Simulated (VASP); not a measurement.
# Ge (Fd-3m) in VASP: further runs

Ge is run at these levels: PBEsol; tasks: relaxation of cell and atoms, single point.

Everything below comes from runs of VASP 6.6.1. Logs are shortened: lines on timing, memory, paths and dates and some standing lists are left out, and cuts for length are marked.

## (1) The cell of the first run

It takes space group Fd-3m (No. 227, cubic). Conventional cell: a = 4.569 Å, b = 4.569 Å, c = 4.569 Å, α = 90.00°, β = 90.00°, γ = 90.00°. Ge (site symmetry -43m) has 4 Ge at 1.98 Å within 2.6 Å.

## (2) Relaxation of cell and atoms, PBEsol, target pressure 120 GPa, at which the enthalpy is minimised

The input, INCAR:

```
ALGO = Normal
EDIFF = 1E-6
EDIFFG = -0.005
ENCUT = 600
GGA = PS
IBRION = 2
ISIF = 3
ISMEAR = -1
LASPH = T
LCHARG = F
LREAL = F
LWAVE = F
NELM = 60
NSW = 60
PREC = Accurate
PSTRESS = 1200.0
SIGMA = 0.08
```

The input, KPOINTS:

```
k-points
0
Gamma
  14 14 14
```

The input, POSCAR:

```
Ge
1.0
    0.0000000000      2.2844141484      2.2844141484
    2.2844141484      0.0000000000      2.2844141484
    2.2844141484      2.2844141484      0.0000000000
Ge
2
Direct
   -0.1250000000     -0.1250000000     -0.1250000000
    0.1250000000      0.1250000000      0.1250000000
```

Potentials or basis: VASP PAW PBE potentials, release 64 (Ge_d).

Started as:

```sh
$ cat potpaw_PBE.64/Ge_d/POTCAR > POTCAR
$ mpirun -np 1 vasp_std > vasp.out
```

OUTCAR:

```text
EDIFF = 1E-6
   EDIFFG = -0.005
   ENCUT = 600
   GGA = PS
   IBRION = 2
   ISIF = 3
   ISMEAR = -1
   LASPH = T
   LREAL = F
   NELM = 60
   NSW = 60
   PREC = Accurate
   PSTRESS = 1200.0

 ion  position               nearest neighbor table
   1  0.875  0.875  0.875-   2 1.98   2 1.98   2 1.98   2 1.98
   2  0.125  0.125  0.125-   1 1.98   1 1.98   1 1.98   1 1.98

  LATTYP: Found a face centered cubic cell.
 ALAT       =     4.5688282968

  Lattice vectors:

 A1 = (   0.0000000000,   2.2844141484,   2.2844141484)
 A2 = (   2.2844141484,   0.0000000000,   2.2844141484)
 A3 = (   2.2844141484,   2.2844141484,   0.0000000000)

Analysis of symmetry for initial positions (statically):
=====================================================================
 Subroutine PRICEL returns:
 Original cell was already a primitive cell.

 Routine SETGRP: Setting up the symmetry group for a
 face centered cubic supercell.

 Subroutine GETGRP returns: Found 48 space group operations
 (whereof 12 operations were pure point group operations)
 out of a pool of 48 trial point group operations.

The static configuration has the point symmetry D_3d.
 The point group associated with its full space group is O_h .

Analysis of symmetry for dynamics (positions and initial velocities):
=====================================================================
 Subroutine PRICEL returns:
 Original cell was already a primitive cell.

 Routine SETGRP: Setting up the symmetry group for a
 face centered cubic supercell.

 Subroutine GETGRP returns: Found 48 space group operations
 (whereof 12 operations were pure point group operations)
 out of a pool of 48 trial point group operations.

The dynamic configuration has the point symmetry D_3d.
 The point group associated with its full space group is O_h .

 Subroutine INISYM returns: Found 48 space group operations
 (whereof 12 operations are pure point group operations),
 and found     1 'primitive' translations

----------------------------------------------------------------------------------------

                                     Primitive cell

  volume of cell :      23.8426

  direct lattice vectors                    reciprocal lattice vectors
[... 96 lines left out ...]
   TEBEG  =    0.0;   TEEND  =   0.0 temperature during run
   PSTRESS= 1200.0 pullay stress
   NELECT =      28.0000    total number of electrons
   NUPDOWN=      -1.0000    fix difference up-down
   EMIN   =  10.00;   EMAX   =-10.00  energy-range for DOS
   EFERMI =   0.00;   METHOD = LEGACY
   ISMEAR =    -1;   SIGMA  =   0.08  broadening in eV -4-tet -1-fermi 0-gaus
   EFERMI_NEDOS =   21; number of points for ismear=-14 and -15
   IALGO  =     38    algorithm
   IMIX   =      4    mixing-type and parameters
     AMIX     =   0.40;   BMIX     =  1.00
     AMIX_MAG =   1.60;   BMIX_MAG =  1.00
  volume/ion in A,a.u.               =      11.92        80.45
  Fermi-wavevector in a.u.,A,eV,Ry     =   1.727200  3.263935 40.589177  2.983220
  Thomas-Fermi vector in A             =   2.802368
   LORBIT       =      0    0 simple, 1 ext, 2 COOP (PROOUT), +10 PAW based schemes
   GGA     = PS    functional components
   LHFCALC =     F    Hartree Fock is set to
   AEXX    =    0.0000 exact exchange contribution
   IVDW    =     0    specifies the selected vdW correction
   LEPSILON=     F    determine dielectric tensor
   LRPA    =     F    only Hartree local field effects (RPA)
 conjugate gradient relaxation of ions
 non-spin polarized calculation
  energy-cutoff  :      600.00
  volume of cell :       23.84
 maximum number of plane-waves:       821
 NGX is ok and might be reduce to    28

--------------------------------------- Ionic step        1  -------------------------------------------

 number of electron      28.0000011 magnetization

 Free energy of the ion-electron system (eV)
  ---------------------------------------------------
  ext. energy  EPLUGINS =         0.00000000
  ---------------------------------------------------
  free energy    TOTEN  =        -2.61236338 eV

  energy without entropy =       -2.60726099  energy(sigma->0) =       -2.60981218

------------------------ aborting loop because EDIFF is reached ----------------------------------------

  FORCE on cell =-STRESS in cart. coord.  units (eV):
  Direction    XX          YY          ZZ          XY          YZ          ZX
  --------------------------------------------------------------------------------------
  -------------------------------------------------------------------------------------
  Total       28.6187587     28.6187587     28.6187587      0.0000000      0.0000000     -0.0000000
  in kB     1923.1220856   1923.1220856   1923.1220856      0.0000000      0.0000000     -0.0000000
  external PRESSURE =     723.1220856 kB  Pullay stress =    1200.0000000 kB
[... 25 lines left out ...]
--------------------------------------- Ionic step        2  -------------------------------------------

 number of electron      27.9999983 magnetization

 E-fermi :   4.3703     XC(G=0):  -9.8903

 val. band max:        4.3491454360   @ k =   0.5000   0.0000   0.0000
 cond. band min:       4.3757681425   @ k =   0.0000   0.0000   0.0000
 fundamental gap:      0.0266227065
 Fermi energy:         4.3702565360

 k-point     1 :       0.0000    0.0000    0.0000
  band No.  band energies     occupation
      1     -20.3113      2.00000
      2     -20.3113      2.00000
      3     -20.3113      2.00000
      4     -20.2785      2.00000
      5     -20.2785      2.00000
      6     -20.0928      2.00000
[... 566 lines left out ...]
  energy  without entropy=       -6.2789122284  energy(sigma->0) =       -6.28082409

  enthalpy is  TOTEN    =        14.6773914231 eV   P V=       20.9601273688

[... ionic steps 4 to 14 ...]

--------------------------------------- Ionic step       15  -------------------------------------------

 number of electron      28.0000020 magnetization

------------------------ aborting loop because EDIFF is reached ----------------------------------------
[... 71 lines left out ...]
--------------------------------------- Ionic step       17  -------------------------------------------

 number of electron      28.0000020 magnetization

 Free energy of the ion-electron system (eV)
  ---------------------------------------------------
  ext. energy  EPLUGINS =         0.00000000
  ---------------------------------------------------
  free energy    TOTEN  =        -5.52114083 eV

  energy without entropy =       -5.51703414  energy(sigma->0) =       -5.51908748

 E-fermi :  11.2190     XC(G=0): -12.8800

 val. band max:       11.2066883415   @ k =   0.5000   0.4286   0.0000
 cond. band min:      11.3247312267   @ k =   0.4286   0.3571   0.0000
 fundamental gap:      0.1180428852
 Fermi energy:        11.2190447172

 k-point     1 :       0.0000    0.0000    0.0000
  band No.  band energies     occupation
      1     -14.9535      2.00000
      2     -14.9535      2.00000
      3     -14.9535      2.00000
      4     -14.8606      2.00000
      5     -14.8606      2.00000
      6     -14.1308      2.00000
[... 528 lines left out ...]
  energy  without entropy=       -5.5170341374  energy(sigma->0) =       -5.51908748

  enthalpy is  TOTEN    =        14.6125695554 eV   P V=       20.1337103840

 reached required accuracy - stopping structural energy minimisation
```

CONTCAR:

```text
Ge
   1.00000000000000
     0.0000000000000001    2.3776123756035705    2.3776123756035710
     2.3776123756035692    0.0000000000000001    2.3776123756035710
     2.3776123756035692    2.3776123756035705    0.0000000000000000
  Ge
     2
Direct
     0.8750000000000000    0.8750000000000000    0.8750000000000000
     0.1250000000000000    0.1250000000000000    0.1250000000000000

  0.00000000E+00  0.00000000E+00  0.00000000E+00
  0.00000000E+00  0.00000000E+00  0.00000000E+00
```

Wall time 5.8 min (1 thread of AMD EPYC 7R13 (Zen 3), shared host); peak memory 0.16 GiB.

Results:

```yaml
Free_energy: -5.5211 eV
Relaxed_volume: 13.44 Å³/atom
Relaxed_cell: a = 3.362 Å, b = 3.362 Å, c = 3.362 Å, α = 60.00°, β = 60.00°, γ = 60.00°
Space_group_after_relaxing_to_0.1_Å: Fd-3m (No. 227)
Energy_change_on_relaxing_the_run_minimises_the_enthalpy: -1454.4 meV/atom
Ionic_steps: 17
Pressure_after_relaxing: 120.0 GPa
Band_gap_on_the_k_mesh: zero (bands 14 and 15 overlap by 0.72 eV)
```

The path:
```csv
step,energy change (eV),largest force (eV/Å),pressure (GPa),volume (Å³)
1,0.0000,0.0000,192.31,23.84
2,-7.2088,0.0000,-2.65,47.65
3,-3.6704,0.0000,101.47,27.98
4,-2.9876,0.0000,117.92,26.99
5,-2.9013,0.0000,120.38,26.87
6,-2.9018,0.0000,120.33,26.87
7,-2.9032,0.0000,120.12,26.87
8,-2.9032,0.0000,120.24,26.87
9,-2.9032,0.0000,120.30,26.87
10,-2.9033,0.0000,120.30,26.87
11,-2.9035,0.0000,120.30,26.87
12,-2.9038,0.0000,120.29,26.87
13,-2.9045,0.0000,120.29,26.88
14,-2.9058,0.0000,120.07,26.88
15,-2.9062,0.0000,120.20,26.88
16,-2.9071,0.0000,120.24,26.88
17,-2.9088,0.0000,119.96,26.88
```

Final structure:
```
Ge
1.0
     0.00000    2.37761    2.37761
     2.37761    0.00000    2.37761
     2.37761    2.37761    0.00000
Ge
2
Cartesian
  4.1608 4.1608 4.1608
  0.5944 0.5944 0.5944
```

Levels at points of the mesh, in eV from the Fermi level:
| k point | band 11 | band 12 | band 13 | band 14 | band 15 | band 16 | band 17 | band 18 |
| --- | --- | --- | --- | --- | --- | --- | --- | --- |
| (0.00, 0.00, 0.00) | -17.71 | 0.49 | 0.49 | 0.49 | 2.91 | 2.91 | 2.91 | 5.83 |
| (0.50, 0.00, 0.00) | -13.84 | -11.04 | -2.03 | -2.03 | 2.60 | 4.00 | 4.00 | 6.96 |
| (0.50, 0.50, 0.00) | -11.36 | -11.36 | -5.12 | -5.12 | -0.08 | -0.08 | 14.82 | 14.82 |

Caveat: the cell is relaxed towards a set pressure, so the run minimises the enthalpy, not the energy; semilocal functionals underestimate gaps, and a narrow one can read as zero; the PAW data sets were made with another functional, which shifts forces and pressure a little.

## (3) Single point, PBEsol

This run uses another cell than the first one, of 13.42 Å³/atom.

The input, INCAR:

```
SYSTEM = Ge
PREC     = Accurate       ! precision mode
ENCUT    = 520            ! plane-wave cutoff, eV
EDIFF    = 1E-6           ! SCF threshold, eV
ISMEAR   = -1             ! smearing method
SIGMA    = 0.08           ! smearing width, eV
LREAL    = .FALSE.        ! projectors in reciprocal space
LASPH    = .TRUE.         ! aspherical terms in the spheres
NELM     = 60             ! most SCF steps
ALGO     = Normal         ! electronic algorithm
ISIF     = 2              ! what is computed and relaxed
LWAVE    = .FALSE.        ! write WAVECAR
LCHARG   = .FALSE.        ! write CHGCAR
GGA      = PS             ! functional
NBANDS   = 21             ! bands
```

The input, KPOINTS:

```
regular mesh
0
G
  14 14 14
  0 0 0
```

The input, POSCAR:

```
Ge
1.0
    0.0000000000      2.3766754867      2.3766754867
    2.3766754867      0.0000000000      2.3766754867
    2.3766754867      2.3766754867      0.0000000000
Ge
2
Direct
   -0.1250000000     -0.1250000000     -0.1250000000
    0.1250000000      0.1250000000      0.1250000000
```

Potentials or basis: VASP PAW PBE potentials, release 64 (Ge_d).

Started as:

```sh
$ cat potpaw_PBE.64/Ge_d/POTCAR > POTCAR
$ mpirun -np 1 vasp_std > vasp.out
```

Run time: 29 s. Hardware: 1 thread of Intel Xeon 8481C, shared host; peak memory 0.19 GiB.

The run converged. Its results:

- Free energy: -5.4976 eV
- Pressure: 120.4 GPa
- Band gap on the k mesh: zero (bands 14 and 15 overlap by 0.72 eV)

Levels at points of the mesh, in eV from the Fermi level:
```csv
k point,band 12,band 13,band 14,band 15,band 16,band 17
"(0.00, 0.00, 0.00)",0.49,0.49,0.49,2.91,2.91,2.91
"(0.50, 0.00, 0.00)",-11.05,-2.03,-2.03,2.61,4.00,4.00
"(0.50, 0.50, 0.00)",-11.37,-5.12,-5.12,-0.08,-0.08,14.83
```

Caveat: the cell stands under pressure; semilocal functionals underestimate gaps, and a narrow one can read as zero; the PAW data sets were made with another functional, which shifts forces and pressure a little.

(Continued in part 2 of 2.)

The gap in the log of VASP goes by the Fermi energy; the results here count the filled bands.